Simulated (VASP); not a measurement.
# MgNb2O5 (Cmcm) in VASP: single point with PBE

Aim: the single point of MgNb2O5 with PBE.

All numbers are computed with VASP 6.6.1; they aren't measurements. Logs are shortened: lines on timing, memory, paths and dates and some standing lists are left out, and cuts for length are marked.

### 1 The cell of the first run

The structure is orthorhombic, space group Cmcm (No. 63). The conventional cell has a = 4.085 Å, b = 9.548 Å, c = 10.281 Å, α = 90.00°, β = 90.00°, γ = 90.00°. Mg (site symmetry m2m) has 6 O at 2.00 to 2.17 Å within 2.6 Å. Within 2.6 Å of Nb (site symmetry m) lie 6 O at 1.99 to 2.17 Å. Within 2.7 Å of O (site symmetry m) lie 2 Nb at 1.99 to 2.02 Å and 1 Mg at 2.00 Å and 2 O at 2.43 to 2.67 Å. O (site symmetry m) has 3 Nb at 2.06 to 2.17 Å and 1 Mg at 2.17 Å and 3 O at 2.67 to 2.75 Å within 2.8 Å. O (site symmetry m2m) has 2 Nb at 2.11 Å and 2 Mg at 2.16 Å and 4 O at 2.75 Å within 2.8 Å.

### 2 Single point, PBE

File INCAR:

```
SYSTEM = MgNb2O5
  PREC = Accurate
  ENCUT = 520
  EDIFF = 1E-7
  ISMEAR = 0
  SIGMA = 0.1
  LREAL = Auto
  LASPH = .True.
  NELM = 80
  ALGO = Normal
  ISIF = 2
  LWAVE = .False.
  LCHARG = .False.
  GGA = PE
  NBANDS = 72
```

File KPOINTS:

```
regular mesh
0
Gamma
  8 8 4
  0 0 0
```

File POSCAR:

```
MgNb2O5
1.0
    2.0427009375     -4.7740605642      0.0000000000
    2.0427009375      4.7740605642      0.0000000000
    0.0000000000      0.0000000000     10.2811686208
Mg Nb O
2 4 10
Direct
    0.1933994125      0.8066005875      0.2500000000
    0.8066005875      0.1933994125      0.7500000000
    0.8450180763      0.1549819237      0.0577305333
    0.8450180763      0.1549819237      0.4422694667
    0.1549819237      0.8450180763      0.5577305333
    0.1549819237      0.8450180763      0.9422694667
    0.0494865806      0.9505134194      0.1088259865
    0.0494865806      0.9505134194      0.3911740135
    0.3277759786      0.6722240214      0.4199419768
    0.3277759786      0.6722240214      0.0800580232
    0.9505134194      0.0494865806      0.6088259865
    0.9505134194      0.0494865806      0.8911740135
    0.6722240214      0.3277759786      0.9199419768
    0.6722240214      0.3277759786      0.5800580232
    0.2325542397      0.7674457603      0.7500000000
    0.7674457603      0.2325542397      0.2500000000
```

Potentials or basis: VASP PAW PBE potentials, release 64 (Mg, Nb_sv, O).

Run with:

```
$ cat potpaw_PBE.64/Mg/POTCAR potpaw_PBE.64/Nb_sv/POTCAR potpaw_PBE.64/O/POTCAR > POTCAR
$ mpirun -np 1 vasp_std > vasp.out
```

OUTCAR:

```text
SYSTEM = MgNb2O5
   PREC = Accurate
   ENCUT = 520
   EDIFF = 1E-7
   ISMEAR = 0
   LREAL = Auto
   LASPH = .True.
   NELM = 80
   ISIF = 2
   GGA = PE

 ion  position               nearest neighbor table
   1  0.193  0.807  0.250-   7 2.00   8 2.00  16 2.16  16 2.16  10 2.17   9 2.17   6 3.19   5 3.19
                             3 3.19   3 3.19   4 3.19   4 3.19
   2  0.807  0.193  0.750-  11 2.00  12 2.00  15 2.16  15 2.16  14 2.17  13 2.17   4 3.19   3 3.19
                             5 3.19   5 3.19   6 3.19   6 3.19
   3  0.845  0.155  0.058-  12 1.99   7 2.02  10 2.06  10 2.06  16 2.11  13 2.17   6 2.98   6 2.98
                             2 3.19   1 3.19   1 3.19
   4  0.845  0.155  0.442-  11 1.99   8 2.02   9 2.06   9 2.06  16 2.11  14 2.17   5 2.98   5 2.98
                             2 3.19   1 3.19   1 3.19
   5  0.155  0.845  0.558-   8 1.99  11 2.02  14 2.06  14 2.06  15 2.11   9 2.17   4 2.98   4 2.98
                             1 3.19   2 3.19   2 3.19
   6  0.155  0.845  0.942-   7 1.99  12 2.02  13 2.06  13 2.06  15 2.11  10 2.17   3 2.98   3 2.98
                             1 3.19   2 3.19   2 3.19
   7  0.049  0.951  0.109-   6 1.99   1 2.00   3 2.02
   8  0.049  0.951  0.391-   5 1.99   1 2.00   4 2.02
   9  0.328  0.672  0.420-   4 2.06   4 2.06   1 2.17   5 2.17
  10  0.328  0.672  0.080-   3 2.06   3 2.06   1 2.17   6 2.17
  11  0.951  0.049  0.609-   4 1.99   2 2.00   5 2.02
  12  0.951  0.049  0.891-   3 1.99   2 2.00   6 2.02
  13  0.672  0.328  0.920-   6 2.06   6 2.06   2 2.17   3 2.17
  14  0.672  0.328  0.580-   5 2.06   5 2.06   2 2.17   4 2.17
  15  0.233  0.767  0.750-   5 2.11   6 2.11   2 2.16   2 2.16
  16  0.767  0.233  0.250-   3 2.11   4 2.11   1 2.16   1 2.16

  LATTYP: Found a base centered orthorhombic cell.
 ALAT       =     4.0854018750
 B/A-ratio  =     2.3371314305
 C/A-ratio  =     2.5165623690

  Lattice vectors:

 A1 = (   2.0427009375,  -4.7740605642,   0.0000000000)
 A2 = (   2.0427009375,   4.7740605642,   0.0000000000)
 A3 = (   0.0000000000,   0.0000000000,  10.2811686208)

Analysis of symmetry for initial positions (statically):
=====================================================================
 Subroutine PRICEL returns:
 Original cell was already a primitive cell.

 Routine SETGRP: Setting up the symmetry group for a
 base centered orthorhombic supercell.

 Subroutine GETGRP returns: Found  8 space group operations
 (whereof  4 operations were pure point group operations)
 out of a pool of  8 trial point group operations.

The static configuration has the point symmetry C_2h.
 The point group associated with its full space group is D_2h.

Analysis of symmetry for dynamics (positions and initial velocities):
=====================================================================
 Subroutine PRICEL returns:
 Original cell was already a primitive cell.

 Routine SETGRP: Setting up the symmetry group for a
 base centered orthorhombic supercell.

 Subroutine GETGRP returns: Found  8 space group operations
 (whereof  4 operations were pure point group operations)
 out of a pool of  8 trial point group operations.

The dynamic configuration has the point symmetry C_2h.
 The point group associated with its full space group is D_2h.

 Subroutine INISYM returns: Found  8 space group operations
 (whereof  4 operations are pure point group operations),
 and found     1 'primitive' translations

----------------------------------------------------------------------------------------

                                     Primitive cell

  volume of cell :     200.5235

  direct lattice vectors                    reciprocal lattice vectors
     2.042700937 -4.774060564  0.000000000     0.244773961 -0.104732647  0.000000000
     2.042700937  4.774060564  0.000000000     0.244773961  0.104732647  0.000000000
     0.000000000  0.000000000 10.281168621     0.000000000  0.000000000  0.097265208

  length of vectors
     5.192714260  5.192714260 10.281168621     0.266239027  0.266239027  0.097265208

  position of ions in fractional coordinates (direct lattice)
     0.193399412  0.806600588  0.250000000
     0.806600588  0.193399412  0.750000000
     0.845018076  0.154981924  0.057730533
     0.845018076  0.154981924  0.442269467
     0.154981924  0.845018076  0.557730533
     0.154981924  0.845018076  0.942269467
[... 8 lines left out ...]
     0.232554240  0.767445760  0.750000000
     0.767445760  0.232554240  0.250000000

  ion indices of the primitive-cell ions
   primitive index   ion index
                 1           1
                 2           2
                 3           3
                 4           4
                 5           5
                 6           6
[... 8 lines left out ...]
                15          15
                16          16

----------------------------------------------------------------------------------------

 KPOINTS: regular mesh

Automatic generation of k-mesh.
 Grid dimensions read from file:
 generate k-points for:    8    8    4

 Generating k-lattice:

  Cartesian coordinates                     Fractional coordinates (reciprocal lattice)
     0.030596745 -0.013091581  0.000000000     0.125000000  0.000000000  0.000000000
     0.030596745  0.013091581  0.000000000     0.000000000  0.125000000  0.000000000
     0.000000000  0.000000000  0.024316302     0.000000000  0.000000000  0.250000000

  Length of vectors
     0.033279878  0.033279878  0.024316302

  Shift w.r.t. Gamma in fractional coordinates (k-lattice)
     0.000000000  0.000000000  0.000000000

 Subroutine IBZKPT returns following result:
 ===========================================

 Found     63 irreducible k-points:

 Following reciprocal coordinates:
            Coordinates               Weight
  0.000000  0.000000  0.000000      1.000000
  0.125000  0.000000  0.000000      4.000000
  0.250000  0.000000  0.000000      4.000000
  0.375000  0.000000  0.000000      4.000000
  0.500000  0.000000  0.000000      2.000000
  0.125000  0.125000  0.000000      2.000000
[... 16 lines left out ...]
  0.125000  0.000000  0.250000      8.000000
  0.250000  0.000000  0.250000      8.000000
 [... further k-points ...]
   k-points           NKPTS =     63   k-points in BZ     NKDIM =     63   number of bands    NBANDS=     72
   number of dos      NEDOS =    301   number of ions     NIONS =     16
   total plane-waves  NPLWV = 128000
   dimension x,y,z NGX =    40 NGY =   40 NGZ =   80
   dimension x,y,z NGXF=    80 NGYF=   80 NGZF=  160
   ions per type =               2   4  10
   NGX,Y,Z   is equivalent  to a cutoff of  12.81, 12.81, 12.94 a.u.
   NGXF,Y,Z  is equivalent  to a cutoff of  25.61, 25.61, 25.87 a.u.
 SYSTEM =  MgNb2O5
   PREC   = accura    normal or accurate (medium, high low for compatibility)
   ISTART =      0    job   : 0-new  1-cont  2-samecut
   ICHARG =      2    charge: 1-file 2-atom 10-const
   ISPIN  =      1    spin polarized calculation?
   LNONCOLLINEAR =      F non collinear calculations
   LSORBIT =      F    spin-orbit coupling
   LASPH  =      T    aspherical Exc in radial PAW
   ENCUT  =  520.0 eV  38.22 Ry    6.18 a.u.   9.66  9.66 19.12*2*pi/ulx,y,z
   NELM   =     80;   NELMIN=  2; NELMDL= -5     # of ELM steps
   EDIFF  = 0.1E-06   stopping-criterion for ELM
   LREAL  =      T    real-space projection
   EDIFFG = 0.1E-05   stopping-criterion for IOM
   NSW    =      0    number of steps for IOM
   IBRION =     -1    ionic relax: 0-MD 1-quasi-New 2-CG
   NFREE  =      0    steps in history (QN), initial steepest desc. (CG)
   ISIF   =      2    stress and relaxation
   ISYM   =      2    0-nonsym 1-usesym 2-fastsym
   POTIM  = 0.5000    time-step for ionic-motion
   TEBEG  =    0.0;   TEEND  =   0.0 temperature during run
   PSTRESS=    0.0 pullay stress
   NELECT =     116.0000    total number of electrons
   NUPDOWN=      -1.0000    fix difference up-down
   EMIN   =  10.00;   EMAX   =-10.00  energy-range for DOS
   EFERMI =   0.00;   METHOD = LEGACY
   ISMEAR =     0;   SIGMA  =   0.10  broadening in eV -4-tet -1-fermi 0-gaus
   EFERMI_NEDOS =   21; number of points for ismear=-14 and -15
   IALGO  =     38    algorithm
   IMIX   =      4    mixing-type and parameters
     AMIX     =   0.40;   BMIX     =  1.00
     AMIX_MAG =   1.60;   BMIX_MAG =  1.00
  volume/ion in A,a.u.               =      12.53        84.57
  Fermi-wavevector in a.u.,A,eV,Ry     =   1.364078  2.577733 25.316468  1.860708
  Thomas-Fermi vector in A             =   2.490425
   LORBIT       =      0    0 simple, 1 ext, 2 COOP (PROOUT), +10 PAW based schemes
   GGA     = PE    functional components
   LHFCALC =     F    Hartree Fock is set to
   AEXX    =    0.0000 exact exchange contribution
   IVDW    =     0    specifies the selected vdW correction
   LEPSILON=     F    determine dielectric tensor
   LRPA    =     F    only Hartree local field effects (RPA)
 non-spin polarized calculation
 Gauss-broadening in eV      SIGMA  =   0.10
  energy-cutoff  :      520.00
  volume of cell :      200.52
 maximum number of plane-waves:      5434
   NGX = 19   NGY = 19   NGZ = 39

 number of electron     116.0000004 magnetization

 Free energy of the ion-electron system (eV)
  ---------------------------------------------------
  ext. energy  EPLUGINS =         0.00000000
  ---------------------------------------------------
  free energy    TOTEN  =      -134.33478746 eV

  energy without entropy =     -134.30693746  energy(sigma->0) =     -134.32086246

 E-fermi :   6.9135     XC(G=0): -10.4628

 val. band max:        6.9039955342   @ k =   0.3750   0.3750   0.0000
 cond. band min:       6.9151930797   @ k =   0.5000   0.3750   0.2500
 fundamental gap:      0.0111975454
 Fermi energy:         6.9135259073

 k-point     1 :       0.0000    0.0000    0.0000
  band No.  band energies     occupation
      1     -50.1702      2.00000
      2     -50.1689      2.00000
      3     -50.0782      2.00000
      4     -50.0770      2.00000
      5     -26.6051      2.00000
      6     -26.5879      2.00000
[... 62 lines left out ...]
     69       9.0701      0.00000
     70       9.6793      0.00000
[... 1677 lines left out ...]
     69      10.0529      0.00000
     70      10.3542      0.00000

 [... further k-points ...]

 [bands above 70 left out]

------------------------ aborting loop because EDIFF is reached ----------------------------------------

  FORCE on cell =-STRESS in cart. coord.  units (eV):
  Direction    XX          YY          ZZ          XY          YZ          ZX
  --------------------------------------------------------------------------------------
  -------------------------------------------------------------------------------------
  Total       -0.5053529     -0.3482683     -0.5397307      0.0000000      0.0000000      0.0000000
  in kB       -4.0377565     -2.7826545     -4.3124343      0.0000000      0.0000000      0.0000000
  external PRESSURE =      -3.7109484 kB  Pullay stress =       0.0000000 kB

 VOLUME and BASIS-vectors are now :
 -----------------------------------------------------------------------------
  energy-cutoff  :      520.00
  volume of cell :      200.52
      direct lattice vectors                 reciprocal lattice vectors
     2.042700937 -4.774060564  0.000000000     0.244773961 -0.104732647  0.000000000
     2.042700937  4.774060564  0.000000000     0.244773961  0.104732647  0.000000000
     0.000000000  0.000000000 10.281168621     0.000000000  0.000000000  0.097265208

 POSITION                                       TOTAL-FORCE (eV/Angst)
 -----------------------------------------------------------------------------------
      2.04270      2.92746      2.57029         0.000000     -0.006196     -0.000000
      2.04270     -2.92746      7.71088         0.000000      0.006196     -0.000000
      2.04270     -3.29427      0.59354         0.000000     -0.009355      0.008926
      2.04270     -3.29427      4.54705         0.000000     -0.009355     -0.008926
      2.04270      3.29427      5.73412         0.000000      0.009355      0.008926
      2.04270      3.29427      9.68763         0.000000      0.009355     -0.008926
[... 8 lines left out ...]
      2.04270      2.55360      7.71088         0.000000      0.001420     -0.000000
      2.04270     -2.55360      2.57029         0.000000     -0.001420     -0.000000
 -----------------------------------------------------------------------------------
    total drift:                               -0.000000     -0.000000     -0.000000

  FREE ENERGIE OF THE ION-ELECTRON SYSTEM (eV)
  ---------------------------------------------------
  free  energy   TOTEN  =      -134.3347874581 eV

  energy  without entropy=     -134.3069374582  energy(sigma->0) =     -134.32086246
```

It took 33 min on 1 thread of AMD EPYC 7R13 (Zen 3), shared host; peak memory 0.68 GiB.

Results:

```yaml
Free_energy: -134.3348 eV
Pressure: -0.4 GPa
Largest_force: 0.014 eV/Å
Band_gap_on_the_k_mesh: zero (bands 58 and 59 overlap by 0.71 eV)
```

Forces on the atoms (eV/Å):
```
Mg   0.000 -0.006  0.000
Mg   0.000  0.006  0.000
Nb   0.000 -0.009  0.009
Nb   0.000 -0.009 -0.009
Nb   0.000  0.009  0.009
Nb   0.000  0.009 -0.009
O    0.000 -0.013 -0.006
O    0.000 -0.013  0.006
O    0.000  0.006 -0.003
O    0.000  0.006  0.003
O    0.000  0.013 -0.006
O    0.000  0.013  0.006
O    0.000 -0.006 -0.003
O    0.000 -0.006  0.003
O    0.000  0.001  0.000
O    0.000 -0.001  0.000
```
